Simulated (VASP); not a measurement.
# SbMo3 (P4/mmm) in VASP: single point with PBE

Aim: the single point of SbMo3 with PBE.

All numbers are computed with VASP 6.6.1; they aren't measurements. Logs are shortened: lines on timing, memory, paths and dates and some standing lists are left out, and cuts for length are marked.

## (1) The cell of the first run

The typed cell holds 4 atoms: a = 4.247 Å, b = 4.247 Å, c = 4.251 Å, α = 90.00°, β = 90.00°, γ = 90.00°.

## (2) Single point, PBE, collinear spin

INCAR

```
SYSTEM = SbMo3
ALGO = Normal ; EDIFF = 1E-6
ENCUT = 500 ; GGA = PE
GGA_COMPAT = .FALSE. ; ISIF = 2
ISMEAR = -1 ; ISPIN = 2
LASPH = .TRUE. ; LCHARG = .FALSE.
LMAXMIX = 4 ; LORBIT = 11
LREAL = .FALSE. ; LWAVE = .FALSE.
MAGMOM = 0 0.65 0.65 -0.65 ; NBANDS = 36
NELM = 200 ; PREC = Accurate
SIGMA = 0.05
```

KPOINTS

```
k-points
0
G
  2 2 2
  0 0 0
```

POSCAR

```
SbMo3
1.0
    4.2473170000      0.0000000000      0.0000000000
    0.0000000000      4.2473170000      0.0000000000
    0.0000000000      0.0000000000      4.2505270000
Sb Mo
1 3
Direct
    0.0000000000      0.0000000000      0.0000000000
    0.5000000000      0.5000000000      0.0000000000
    0.5000000000      0.0000000000      0.5000000000
    0.0000000000      0.5000000000      0.5000000000
```

Potentials or basis: VASP PAW PBE potentials, release 64 (Sb, Mo_sv).

The run is started by

```console
> cat potpaw_PBE.64/Sb/POTCAR potpaw_PBE.64/Mo_sv/POTCAR > POTCAR
> mpirun -np 1 vasp_std > vasp.out
```

OUTCAR:

```text
SYSTEM = SbMo3
   EDIFF = 1E-6
   ENCUT = 500
   GGA = PE
   ISIF = 2
   ISMEAR = -1
   ISPIN = 2
   LASPH = .TRUE.
   LORBIT = 11
   LREAL = .FALSE.
   NELM = 200
   PREC = Accurate

 ion  position               nearest neighbor table
   1  0.000  0.000  0.000-   2 3.00   2 3.00   2 3.00   2 3.00   4 3.00   3 3.00   4 3.00   4 3.00
                             4 3.00   3 3.00   3 3.00   3 3.00
   2  0.500  0.500  0.000-   1 3.00   1 3.00   1 3.00   1 3.00   4 3.00   3 3.00   3 3.00   3 3.00
                             4 3.00   4 3.00   4 3.00   3 3.00
   3  0.500  0.000  0.500-   4 3.00   4 3.00   4 3.00   4 3.00   2 3.00   2 3.00   2 3.00   2 3.00
                             1 3.00   1 3.00   1 3.00   1 3.00
   4  0.000  0.500  0.500-   3 3.00   3 3.00   3 3.00   3 3.00   2 3.00   1 3.00   2 3.00   1 3.00
                             2 3.00   1 3.00   2 3.00   1 3.00

  LATTYP: Found a simple tetragonal cell.
 ALAT       =     4.2473170000
 C/A-ratio  =     1.0007557712

  Lattice vectors:

 A1 = (   4.2473170000,   0.0000000000,   0.0000000000)
 A2 = (   0.0000000000,   4.2473170000,   0.0000000000)
 A3 = (   0.0000000000,   0.0000000000,   4.2505270000)

Analysis of symmetry for initial positions (statically):
=====================================================================
 Subroutine PRICEL returns:
 Original cell was already a primitive cell.

 Routine SETGRP: Setting up the symmetry group for a
 simple tetragonal supercell.

 Subroutine GETGRP returns: Found 16 space group operations
 (whereof 16 operations were pure point group operations)
 out of a pool of 16 trial point group operations.

The static configuration has the point symmetry D_4h.

Analysis of symmetry for dynamics (positions and initial velocities):
=====================================================================
 Subroutine PRICEL returns:
 Original cell was already a primitive cell.

 Routine SETGRP: Setting up the symmetry group for a
 simple tetragonal supercell.

 Subroutine GETGRP returns: Found 16 space group operations
 (whereof 16 operations were pure point group operations)
 out of a pool of 16 trial point group operations.

The dynamic configuration has the point symmetry D_4h.

Analysis of structural, dynamic, and magnetic symmetry:
=====================================================================
 Subroutine PRICEL returns:
 Original cell was already a primitive cell.

 Routine SETGRP: Setting up the symmetry group for a
 simple tetragonal supercell.

 Subroutine GETGRP returns: Found  8 space group operations
 (whereof  8 operations were pure point group operations)
 out of a pool of 16 trial point group operations.

The overall configuration has the point symmetry D_2h.

 Subroutine INISYM returns: Found  8 space group operations
 (whereof  8 operations are pure point group operations),
 and found     1 'primitive' translations

----------------------------------------------------------------------------------------

                                     Primitive cell

  volume of cell :      76.6782

  direct lattice vectors                    reciprocal lattice vectors
     4.247317000  0.000000000  0.000000000     0.235442751  0.000000000  0.000000000
     0.000000000  4.247317000  0.000000000     0.000000000  0.235442751  0.000000000
     0.000000000  0.000000000  4.250527000     0.000000000  0.000000000  0.235264945

  length of vectors
     4.247317000  4.247317000  4.250527000     0.235442751  0.235442751  0.235264945

  position of ions in fractional coordinates (direct lattice)
     0.000000000  0.000000000  0.000000000
     0.500000000  0.500000000  0.000000000
     0.500000000  0.000000000  0.500000000
     0.000000000  0.500000000  0.500000000

  ion indices of the primitive-cell ions
   primitive index   ion index
                 1           1
                 2           2
                 3           3
                 4           4

----------------------------------------------------------------------------------------

 KPOINTS: k-points

Automatic generation of k-mesh.
 Grid dimensions read from file:
 generate k-points for:    2    2    2

 Generating k-lattice:

  Cartesian coordinates                     Fractional coordinates (reciprocal lattice)
     0.117721376  0.000000000  0.000000000     0.500000000  0.000000000  0.000000000
     0.000000000  0.117721376  0.000000000     0.000000000  0.500000000  0.000000000
     0.000000000  0.000000000  0.117632472     0.000000000  0.000000000  0.500000000

  Length of vectors
     0.117721376  0.117721376  0.117632472

  Shift w.r.t. Gamma in fractional coordinates (k-lattice)
     0.000000000  0.000000000  0.000000000

 Subroutine IBZKPT returns following result:
 ===========================================

 Found      8 irreducible k-points:

 Following reciprocal coordinates:
            Coordinates               Weight
  0.000000  0.000000  0.000000      1.000000
  0.500000  0.000000  0.000000      1.000000
  0.000000  0.500000  0.000000      1.000000
  0.500000  0.500000  0.000000      1.000000
  0.000000  0.000000  0.500000      1.000000
  0.500000  0.000000  0.500000      1.000000
  0.000000  0.500000  0.500000      1.000000
  0.500000  0.500000  0.500000      1.000000
   k-points           NKPTS =      8   k-points in BZ     NKDIM =      8   number of bands    NBANDS=     36
   number of dos      NEDOS =    301   number of ions     NIONS =      4
   total plane-waves  NPLWV =  32768
   dimension x,y,z NGX =    32 NGY =   32 NGZ =   32
   dimension x,y,z NGXF=    64 NGYF=   64 NGZF=   64
   ions per type =               1   3
   NGX,Y,Z   is equivalent  to a cutoff of  12.53, 12.53, 12.52 a.u.
   NGXF,Y,Z  is equivalent  to a cutoff of  25.05, 25.05, 25.03 a.u.
 SYSTEM =  SbMo3
   PREC   = accura    normal or accurate (medium, high low for compatibility)
   ISTART =      0    job   : 0-new  1-cont  2-samecut
   ICHARG =      2    charge: 1-file 2-atom 10-const
   ISPIN  =      2    spin polarized calculation?
   LNONCOLLINEAR =      F non collinear calculations
   LSORBIT =      F    spin-orbit coupling
   LASPH  =      T    aspherical Exc in radial PAW
   ENCUT  =  500.0 eV  36.75 Ry    6.06 a.u.   7.74  7.74  7.75*2*pi/ulx,y,z
   NELM   =    200;   NELMIN=  2; NELMDL= -5     # of ELM steps
   EDIFF  = 0.1E-05   stopping-criterion for ELM
   LREAL  =      F    real-space projection
   EDIFFG = 0.1E-04   stopping-criterion for IOM
   NSW    =      0    number of steps for IOM
   IBRION =     -1    ionic relax: 0-MD 1-quasi-New 2-CG
   NFREE  =      0    steps in history (QN), initial steepest desc. (CG)
   ISIF   =      2    stress and relaxation
   ISYM   =      2    0-nonsym 1-usesym 2-fastsym
   POTIM  = 0.5000    time-step for ionic-motion
   TEBEG  =    0.0;   TEEND  =   0.0 temperature during run
   PSTRESS=    0.0 pullay stress
   NELECT =      47.0000    total number of electrons
   NUPDOWN=      -1.0000    fix difference up-down
   EMIN   =  10.00;   EMAX   =-10.00  energy-range for DOS
   EFERMI =   0.00;   METHOD = LEGACY
   ISMEAR =    -1;   SIGMA  =   0.05  broadening in eV -4-tet -1-fermi 0-gaus
   EFERMI_NEDOS =   21; number of points for ismear=-14 and -15
   IALGO  =     38    algorithm
   IMIX   =      4    mixing-type and parameters
     AMIX     =   0.40;   BMIX     =  1.00
     AMIX_MAG =   1.60;   BMIX_MAG =  1.00
  volume/ion in A,a.u.               =      19.17       129.36
  Fermi-wavevector in a.u.,A,eV,Ry     =   1.390646  2.627941 26.312275  1.933898
  Thomas-Fermi vector in A             =   2.514562
   LORBIT       =     11    0 simple, 1 ext, 2 COOP (PROOUT), +10 PAW based schemes
   GGA     = PE    functional components
   LHFCALC =     F    Hartree Fock is set to
   AEXX    =    0.0000 exact exchange contribution
   IVDW    =     0    specifies the selected vdW correction
   LEPSILON=     F    determine dielectric tensor
   LRPA    =     F    only Hartree local field effects (RPA)
 spin polarized calculation
  energy-cutoff  :      500.00
  volume of cell :       76.68
 maximum number of plane-waves:      1956
 NGX is ok and might be reduce to    32

 number of electron      47.0000020 magnetization       0.7375319

 Free energy of the ion-electron system (eV)
  ---------------------------------------------------
  ext. energy  EPLUGINS =         0.00000000
  ---------------------------------------------------
  free energy    TOTEN  =       -33.89289421 eV

  energy without entropy =      -33.87479830  energy(sigma->0) =      -33.88384625

 E-fermi :  10.4281     XC(G=0): -12.1086

 val. band max:       10.3324789077   @ k =   0.0000   0.5000   0.0000
 cond. band min:      10.5192249375   @ k =   0.0000   0.0000   0.0000
 fundamental gap:      0.1867460298
 Fermi energy:        10.4281294881

 spin component 1

 k-point     1 :       0.0000    0.0000    0.0000
  band No.  band energies     occupation
      1     -50.6826      1.00000
      2     -50.6075      1.00000
      3     -50.0367      1.00000
      4     -24.9260      1.00000
      5     -24.9253      1.00000
      6     -24.8956      1.00000
[... 293 lines left out ...]
     34      17.0732      0.00000
     35      17.3163      0.00000
 Fermi energy:        10.4281294881

 spin component 2

 k-point     1 :       0.0000    0.0000    0.0000
  band No.  band energies     occupation
      1     -50.6891      1.00000
      2     -50.1472      1.00000
      3     -50.0811      1.00000
      4     -24.8909      1.00000
      5     -24.8906      1.00000
      6     -24.7896      1.00000
[... 293 lines left out ...]
     34      17.3448      0.00000
     35      17.3500      0.00000
 [bands above 35 left out]

------------------------ aborting loop because EDIFF is reached ----------------------------------------

  FORCE on cell =-STRESS in cart. coord.  units (eV):
  Direction    XX          YY          ZZ          XY          YZ          ZX
  --------------------------------------------------------------------------------------
  -------------------------------------------------------------------------------------
  Total       -7.0762294     -7.3345605     -7.3885298     -0.0000000      0.0000000      0.0000000
  in kB     -147.8564778   -153.2542572   -154.3819343     -0.0000000      0.0000000      0.0000000
  external PRESSURE =    -151.8308897 kB  Pullay stress =       0.0000000 kB

 VOLUME and BASIS-vectors are now :
 -----------------------------------------------------------------------------
  energy-cutoff  :      500.00
  volume of cell :       76.68
      direct lattice vectors                 reciprocal lattice vectors
     4.247317000  0.000000000  0.000000000     0.235442751  0.000000000  0.000000000
     0.000000000  4.247317000  0.000000000     0.000000000  0.235442751  0.000000000
     0.000000000  0.000000000  4.250527000     0.000000000  0.000000000  0.235264945

 POSITION                                       TOTAL-FORCE (eV/Angst)
 -----------------------------------------------------------------------------------
      0.00000      0.00000      0.00000         0.000000      0.000000      0.000000
      2.12366      2.12366      0.00000         0.000000      0.000000      0.000000
      2.12366      0.00000      2.12526         0.000000      0.000000      0.000000
      0.00000      2.12366      2.12526         0.000000      0.000000      0.000000
 -----------------------------------------------------------------------------------
    total drift:                                0.000000     -0.000000     -0.000000

  FREE ENERGIE OF THE ION-ELECTRON SYSTEM (eV)
  ---------------------------------------------------
  free  energy   TOTEN  =       -33.8928942136 eV

  energy  without entropy=      -33.8747982951  energy(sigma->0) =      -33.88384625

 total charge

# of ion       s       p       d       tot
------------------------------------------
    1        1.020   1.297   0.101   2.418
    2        2.273   6.126   3.812  12.211
    3        2.273   6.126   3.811  12.210
    4        2.274   6.126   3.813  12.213
--------------------------------------------------
tot          7.840  19.675  11.537  39.052

 magnetization (x)

# of ion       s       p       d       tot
------------------------------------------
    1       -0.002  -0.008   0.005  -0.006
    2        0.030   0.009   0.790   0.829
    3        0.030   0.009   0.788   0.827
    4       -0.038  -0.012  -0.969  -1.019
--------------------------------------------------
tot          0.019  -0.002   0.614   0.632
```

It took 34 s on 1 thread of Intel Xeon 8481C, shared host; peak memory 0.21 GiB.

What came out:

| Quantity | Value |
| --- | --- |
| Free energy | -33.8929 eV |
| Pressure | -15.2 GPa |
| Net moment | 0.74 μB per cell |
| Site moments | Sb -0.01; Mo +0.83, -1.02 (each value once) μB |
| Valence electrons inside the program's atomic spheres | Sb 2.42; Mo 12.21 |

Stress tensor (GPa, compression positive):
```
-14.79   0.00   0.00
  0.00 -15.33   0.00
  0.00   0.00 -15.44
```

Caveat: the k points lie up to 0.74 Å⁻¹ apart; spin-orbit coupling is left out, which moves the levels of the heavy elements.
